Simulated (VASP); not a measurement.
Set up this calculation in VASP 6.6.1, as the native input.

| Property | Result |
| --- | --- |
| Task | single point |
| Functional | PBE |
| Potentials or basis | VASP PAW PBE potentials, release 64 (Ga_d, Ir) |
| Cutoff | 520 eV |
| k mesh | 4 × 4 × 4 |
| Occupations | gaussian, width 0.1 eV |
| Spin | no spin polarisation |
| Dipole correction | no |
| Further INCAR settings | ALGO = Normal; EDIFF = 1e-07; NBANDS = 36 |

The structure of Ga3Ir2 lies in POSCAR:

```
Ga3Ir2
1.0
    4.5069662100      0.0000000000      0.0000000000
    0.0000000000      4.5069662100      0.0000000000
    0.0000000000      0.0000000000      4.5069662100
Ga Ir
3 2
Direct
    0.5000000000      0.0000000000      0.0000000000
    0.0000000000      0.5000000000      0.0000000000
    0.0000000000      0.0000000000      0.5000000000
    0.0000000000      0.0000000000      0.0000000000
    0.5000000000      0.5000000000      0.5000000000
```

The cell was generated, and may not be a known phase.

The input as run:

INCAR

```
SYSTEM = Ga3Ir2
ALGO = Normal ; EDIFF = 1E-7
ENCUT = 520 ; GGA = PE
ISIF = 2 ; ISMEAR = 0
LASPH = .TRUE. ; LCHARG = .FALSE.
LREAL = .FALSE. ; LWAVE = .FALSE.
NBANDS = 36 ; NELM = 80
PREC = Accurate ; SIGMA = 0.1
```

KPOINTS

```
k-points
0
G
  4 4 4
  0 0 0
```

Potentials or basis: VASP PAW PBE potentials, release 64 (Ga_d, Ir).

The run is started by

```bash
$ cat potpaw_PBE.64/Ga_d/POTCAR potpaw_PBE.64/Ir/POTCAR > POTCAR
$ mpirun -np 1 vasp_std > vasp.out
```

Results of the run:

```yaml
Pressure: 14.9 GPa
Band_gap_on_the_k_mesh: zero (an odd number of electrons rules out a gap without spin polarisation)
```

Caveat: the cell stands under pressure; spin-orbit coupling is left out, which moves the levels of the heavy elements.

Wall time 44 s on 1 thread of Intel(R) Xeon(R) Platinum 8375C CPU @ 2.90GHz (Ice Lake), on a shared host, peak memory 0.21 GiB.
